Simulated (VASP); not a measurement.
# Ag (Fm-3m) in VASP: notebook

Ag is run at these levels: r2SCAN; tasks: single point.

Program: VASP 6.6.1. These are calculated values, not measurements. Logs are shortened: lines on timing, memory, paths and dates and some standing lists are left out, and cuts for length are marked.

## 1. The cell of the first run

Symmetry: Fm-3m, No. 225, cubic system. The conventional cell has a = 3.759 Å, b = 3.759 Å, c = 3.759 Å, α = 90.00°, β = 90.00°, γ = 90.00°. Ag (site symmetry m-3m) has 12 Ag at 2.66 Å within 3.5 Å.

## 2. Single point, r2SCAN (strain -0.080 along x and y, -0.080 along z)

File POSCAR:

```
Ag
1.0
    0.0000000000      1.8796520000      1.8796520000
    1.8796520000      0.0000000000      1.8796520000
    1.8796520000      1.8796520000      0.0000000000
Ag
1
Direct
    0.0000000000      0.0000000000      0.0000000000
```

File INCAR.step1:

```
ALGO = Normal
EDIFF = 1E-4
ENCUT = 520
GGA = PE
ISMEAR = 0
LASPH = T
LCHARG = F
LREAL = F
LWAVE = T
NBANDS = 12
NELM = 80
PREC = Accurate
SIGMA = 0.15
```

File INCAR.step2:

```
ALGO = Normal
EDIFF = 1E-7
ENCUT = 520
ISIF = 2
ISMEAR = 0
ISTART = 1
LASPH = T
LCHARG = F
LMIXTAU = T
LREAL = F
LWAVE = F
METAGGA = R2SCAN
NBANDS = 12
NELM = 80
PREC = Accurate
SIGMA = 0.15
```

File KPOINTS:

```
k-points
0
Gamma
  20 20 20
```

Potentials or basis: VASP PAW PBE potentials, release 64 (Ag).

Launch:

```console
cat potpaw_PBE.64/Ag/POTCAR > POTCAR
cp INCAR.step1 INCAR
mpirun -np 1 vasp_std > vasp.out
cp INCAR.step2 INCAR
mpirun -np 1 vasp_std > vasp.out
```

OUTCAR:

```text
EDIFF = 1E-7
   ENCUT = 520
   ISIF = 2
   ISMEAR = 0
   ISTART = 1
   LASPH = T
   LREAL = F
   METAGGA = R2SCAN
   NELM = 80
   PREC = Accurate

 ion  position               nearest neighbor table
   1  0.000  0.000  0.000-

  LATTYP: Found a face centered cubic cell.
 ALAT       =     3.7593040000

  Lattice vectors:

 A1 = (   0.0000000000,   1.8796520000,   1.8796520000)
 A2 = (   1.8796520000,   0.0000000000,   1.8796520000)
 A3 = (   1.8796520000,   1.8796520000,   0.0000000000)

Analysis of symmetry for initial positions (statically):
=====================================================================
 Subroutine PRICEL returns:
 Original cell was already a primitive cell.

 Routine SETGRP: Setting up the symmetry group for a
 face centered cubic supercell.

 Subroutine GETGRP returns: Found 48 space group operations
 (whereof 48 operations were pure point group operations)
 out of a pool of 48 trial point group operations.

The static configuration has the point symmetry O_h .

Analysis of symmetry for dynamics (positions and initial velocities):
=====================================================================
 Subroutine PRICEL returns:
 Original cell was already a primitive cell.

 Routine SETGRP: Setting up the symmetry group for a
 face centered cubic supercell.

 Subroutine GETGRP returns: Found 48 space group operations
 (whereof 48 operations were pure point group operations)
 out of a pool of 48 trial point group operations.

The dynamic configuration has the point symmetry O_h .

 Subroutine INISYM returns: Found 48 space group operations
 (whereof 48 operations are pure point group operations),
 and found     1 'primitive' translations

----------------------------------------------------------------------------------------

                                     Primitive cell

  volume of cell :      13.2820

  direct lattice vectors                    reciprocal lattice vectors
     0.000000000  1.879652000  1.879652000    -0.266006686  0.266006686  0.266006686
     1.879652000  0.000000000  1.879652000     0.266006686 -0.266006686  0.266006686
     1.879652000  1.879652000  0.000000000     0.266006686  0.266006686 -0.266006686

  length of vectors
     2.658229351  2.658229351  2.658229351     0.460737096  0.460737096  0.460737096

  position of ions in fractional coordinates (direct lattice)
     0.000000000  0.000000000  0.000000000

  ion indices of the primitive-cell ions
   primitive index   ion index
                 1           1

----------------------------------------------------------------------------------------

 KPOINTS: k-points

Automatic generation of k-mesh.
 Grid dimensions read from file:
 generate k-points for:   20   20   20

 Generating k-lattice:

  Cartesian coordinates                     Fractional coordinates (reciprocal lattice)
    -0.013300334  0.013300334  0.013300334     0.050000000  0.000000000  0.000000000
     0.013300334 -0.013300334  0.013300334     0.000000000  0.050000000  0.000000000
     0.013300334  0.013300334 -0.013300334     0.000000000  0.000000000  0.050000000

  Length of vectors
     0.023036855  0.023036855  0.023036855

  Shift w.r.t. Gamma in fractional coordinates (k-lattice)
     0.000000000  0.000000000  0.000000000

 Subroutine IBZKPT returns following result:
 ===========================================

 Found    256 irreducible k-points:

 Following reciprocal coordinates:
            Coordinates               Weight
  0.000000  0.000000  0.000000      1.000000
  0.050000  0.000000  0.000000      8.000000
  0.100000  0.000000  0.000000      8.000000
  0.150000  0.000000  0.000000      8.000000
  0.200000  0.000000  0.000000      8.000000
  0.250000  0.000000  0.000000      8.000000
[... 16 lines left out ...]
 -0.400000  0.050000  0.000000     24.000000
 -0.350000  0.050000  0.000000     24.000000
 [... further k-points ...]
   k-points           NKPTS =    256   k-points in BZ     NKDIM =    256   number of bands    NBANDS=     12
   number of dos      NEDOS =    301   number of ions     NIONS =      1
   total plane-waves  NPLWV =   8000
   dimension x,y,z NGX =    20 NGY =   20 NGZ =   20
   dimension x,y,z NGXF=    40 NGYF=   40 NGZF=   40
   ions per type =               1
   NGX,Y,Z   is equivalent  to a cutoff of  12.51, 12.51, 12.51 a.u.
   NGXF,Y,Z  is equivalent  to a cutoff of  25.02, 25.02, 25.02 a.u.
 SYSTEM =  unknown system
   PREC   = accura    normal or accurate (medium, high low for compatibility)
   ISTART =      1    job   : 0-new  1-cont  2-samecut
   ICHARG =      0    charge: 1-file 2-atom 10-const
   ISPIN  =      1    spin polarized calculation?
   LNONCOLLINEAR =      F non collinear calculations
   LSORBIT =      F    spin-orbit coupling
   LASPH  =      T    aspherical Exc in radial PAW
   ENCUT  =  520.0 eV  38.22 Ry    6.18 a.u.   4.94  4.94  4.94*2*pi/ulx,y,z
   NELM   =     80;   NELMIN=  2; NELMDL=  0     # of ELM steps
   EDIFF  = 0.1E-06   stopping-criterion for ELM
   LREAL  =      F    real-space projection
   EDIFFG = 0.1E-05   stopping-criterion for IOM
   NSW    =      0    number of steps for IOM
   IBRION =     -1    ionic relax: 0-MD 1-quasi-New 2-CG
   NFREE  =      0    steps in history (QN), initial steepest desc. (CG)
   ISIF   =      2    stress and relaxation
   ISYM   =      2    0-nonsym 1-usesym 2-fastsym
   POTIM  = 0.5000    time-step for ionic-motion
   TEBEG  =    0.0;   TEEND  =   0.0 temperature during run
   PSTRESS=    0.0 pullay stress
   NELECT =      11.0000    total number of electrons
   NUPDOWN=      -1.0000    fix difference up-down
   EMIN   =  10.00;   EMAX   =-10.00  energy-range for DOS
   EFERMI =   0.00;   METHOD = LEGACY
   ISMEAR =     0;   SIGMA  =   0.15  broadening in eV -4-tet -1-fermi 0-gaus
   EFERMI_NEDOS =   21; number of points for ismear=-14 and -15
   IALGO  =     38    algorithm
   IMIX   =      4    mixing-type and parameters
     AMIX     =   0.40;   BMIX     =  1.00
     AMIX_MAG =   1.60;   BMIX_MAG =  1.00
  volume/ion in A,a.u.               =      13.28        89.63
  Fermi-wavevector in a.u.,A,eV,Ry     =   1.537393  2.905252 32.158427  2.363578
  Thomas-Fermi vector in A             =   2.643908
   LORBIT       =      0    0 simple, 1 ext, 2 COOP (PROOUT), +10 PAW based schemes
   METAGGA = R2SCAN    functional components
   LHFCALC =     F    Hartree Fock is set to
   AEXX    =    0.0000 exact exchange contribution
   IVDW    =     0    specifies the selected vdW correction
   LEPSILON=     F    determine dielectric tensor
   LRPA    =     F    only Hartree local field effects (RPA)
 non-spin polarized calculation
 Gauss-broadening in eV      SIGMA  =   0.15
  energy-cutoff  :      520.00
  volume of cell :       13.28
 maximum number of plane-waves:       369
   NGX =  9   NGY =  9   NGZ =  9

 number of electron      10.9999994 magnetization

 Free energy of the ion-electron system (eV)
  ---------------------------------------------------
  ext. energy  EPLUGINS =         0.00000000
  ---------------------------------------------------
  free energy    TOTEN  =       -20.80794011 eV

  energy without entropy =      -20.80585209  energy(sigma->0) =      -20.80689610

 E-fermi :  12.5162     XC(G=0): -14.8055

 val. band max:       12.4411960871   @ k =   0.4500   0.3000   0.0000
 cond. band min:      12.5323093381   @ k =   0.5000   0.2500   0.1000
 fundamental gap:      0.0911132510
 Fermi energy:        12.5161902836

 k-point     1 :       0.0000    0.0000    0.0000
  band No.  band energies     occupation
      1       2.3437      2.00000
      2       6.1526      2.00000
      3       6.1526      2.00000
      4       6.1526      2.00000
      5       7.7813      2.00000
      6       7.7813      2.00000
      7      29.4296      0.00000
      8      34.7649      0.00000
      9      34.7649      0.00000
     10      34.7649      0.00000
     11      40.4147      0.00000
     12      43.9690      0.00000

 k-point     2 :       0.0500    0.0000    0.0000
  band No.  band energies     occupation
      1       2.4441      2.00000
      2       6.1208      2.00000
      3       6.1863      2.00000
      4       6.1863      2.00000
      5       7.7660      2.00000
      6       7.7660      2.00000
      7      29.5227      0.00000
      8      34.0300      0.00000
      9      34.8696      0.00000
     10      34.8696      0.00000
     11      40.9974      0.00000
     12      43.3635      0.00000

 k-point     3 :       0.1000    0.0000    0.0000
  band No.  band energies     occupation
      1       2.7345      2.00000
      2       6.0416      2.00000
      3       6.2766      2.00000
      4       6.2766      2.00000
      5       7.7315      2.00000
      6       7.7315      2.00000
      7      29.7290      0.00000
      8      32.4954      0.00000
      9      35.1687      0.00000
     10      35.1687      0.00000
     11      40.9385      0.00000
     12      42.9161      0.00000
[... 286 lines left out ...]
 k-point    23 :      -0.4000    0.0500    0.0000
  band No.  band energies     occupation
      1       3.9010      2.00000
      2       6.1211      2.00000
      3       6.1962      2.00000
      4       8.5400      2.00000
      5       8.7552      2.00000
      6      10.5791      2.00000
      7      19.4826      0.00000
      8      28.9944      0.00000
      9      33.2961      0.00000
     10      34.5839      0.00000
     11      40.0492      0.00000
     12      40.0961      0.00000

 k-point    24 :      -0.3500    0.0500    0.0000
  band No.  band energies     occupation
      1       3.9973      2.00000
      2       6.2133      2.00000
      3       6.2772      2.00000
      4       8.0903      2.00000
      5       8.4660      2.00000
      6       9.5638      2.00000
      7      21.3172      0.00000
      8      29.3676      0.00000
      9      33.6885      0.00000
     10      35.6321      0.00000
     11      39.4721      0.00000
     12      39.6874      0.00000

 [... further k-points ...]

------------------------ aborting loop because EDIFF is reached ----------------------------------------

  FORCE on cell =-STRESS in cart. coord.  units (eV):
  Direction    XX          YY          ZZ          XY          YZ          ZX
  --------------------------------------------------------------------------------------
  -------------------------------------------------------------------------------------
  Total        4.8650904      4.8650904      4.8650904     -0.0000000     -0.0000000      0.0000000
  in kB      586.8662638    586.8662638    586.8662638     -0.0000000     -0.0000000      0.0000000
  external PRESSURE =     586.8662638 kB  Pullay stress =       0.0000000 kB

 VOLUME and BASIS-vectors are now :
 -----------------------------------------------------------------------------
  energy-cutoff  :      520.00
  volume of cell :       13.28
      direct lattice vectors                 reciprocal lattice vectors
     0.000000000  1.879652000  1.879652000    -0.266006686  0.266006686  0.266006686
     1.879652000  0.000000000  1.879652000     0.266006686 -0.266006686  0.266006686
     1.879652000  1.879652000  0.000000000     0.266006686  0.266006686 -0.266006686

 POSITION                                       TOTAL-FORCE (eV/Angst)
 -----------------------------------------------------------------------------------
      0.00000      0.00000      0.00000         0.000000      0.000000      0.000000
 -----------------------------------------------------------------------------------
    total drift:                                0.000000      0.000000      0.000000

  FREE ENERGIE OF THE ION-ELECTRON SYSTEM (eV)
  ---------------------------------------------------
  free  energy   TOTEN  =       -20.8079401057 eV

  energy  without entropy=      -20.8058520939  energy(sigma->0) =      -20.80689610
```

Run time: 88 s. Hardware: 1 thread of Intel Xeon Platinum 8488C (Sapphire Rapids), shared host; peak memory 0.16 GiB.

What came out:

| Quantity | Value |
| --- | --- |
| Free energy | -20.8079 eV |
| Pressure | 58.7 GPa |
| Band gap on the k mesh | zero (an odd number of electrons rules out a gap without spin polarisation) |

Caveat: the cell differs from its parent crystal (strain -0.080 along x and y, -0.080 along z); the cell stands under pressure; the PAW data sets were made with another functional, which shifts forces and pressure a little.

## 3. Single point, r2SCAN (strain -0.040 along x and y, -0.040 along z)

File POSCAR:

```
Ag
1.0
    0.0000000000      1.9613760000      1.9613760000
    1.9613760000      0.0000000000      1.9613760000
    1.9613760000      1.9613760000      0.0000000000
Ag
1
Direct
    0.0000000000      0.0000000000      0.0000000000
```

File INCAR.step1:

```
SYSTEM = Ag
ALGO = Normal
EDIFF = 1E-4
ENCUT = 520
GGA = PE
ISMEAR = 0
LASPH = .TRUE.
LCHARG = .FALSE.
LREAL = .FALSE.
LWAVE = .TRUE.
NBANDS = 12
NELM = 80
PREC = Accurate
SIGMA = 0.15
```

File INCAR.step2:

```
SYSTEM = Ag
ALGO = Normal
EDIFF = 1E-6
ENCUT = 520
ISIF = 2
ISMEAR = 0
ISTART = 1
LASPH = .TRUE.
LCHARG = .TRUE.
LELF = .TRUE.
LMIXTAU = .TRUE.
LREAL = .FALSE.
LVHAR = .TRUE.
LWAVE = .FALSE.
METAGGA = R2SCAN
NBANDS = 12
NELM = 80
PREC = Accurate
SIGMA = 0.15
```

File KPOINTS:

```
k-points
0
G
  20 20 20
  0 0 0
```

Potentials or basis: VASP PAW PBE potentials, release 64 (Ag).

Launch:

```console
cat potpaw_PBE.64/Ag/POTCAR > POTCAR
cp INCAR.step1 INCAR
mpirun -np 1 vasp_std > vasp.out
cp INCAR.step2 INCAR
mpirun -np 1 vasp_std > vasp.out
```

Wall time 79 s (1 thread of Intel Xeon Platinum 8488C (Sapphire Rapids), shared host); peak memory 0.18 GiB.

It converged, with:

```yaml
Free_energy: -21.2346 eV
Pressure: 21.2 GPa
Band_gap_on_the_k_mesh: zero (an odd number of electrons rules out a gap without spin polarisation)
```

Levels at points of the mesh, in eV from the Fermi level:
```csv
k point,band 2,band 3,band 4,band 5,band 6,band 7,band 8,band 9,band 10,band 11
"(0.00, 0.00, 0.00)",-5.67,-5.67,-5.67,-4.37,-4.37,16.87,21.38,21.38,21.38,26.65
"(0.50, 0.00, 0.00)",-5.71,-5.71,-3.36,-3.36,-0.73,4.45,16.12,19.95,19.95,25.51
"(0.50, 0.50, 0.00)",-7.56,-3.40,-3.09,-3.09,1.59,8.00,11.80,11.80,19.26,19.57
```

Caveat: the cell differs from its parent crystal (strain -0.040 along x and y, -0.040 along z); the cell stands under pressure; the PAW data sets were made with another functional, which shifts forces and pressure a little.

The gap in the log of VASP goes by the Fermi energy; the results here count the filled bands.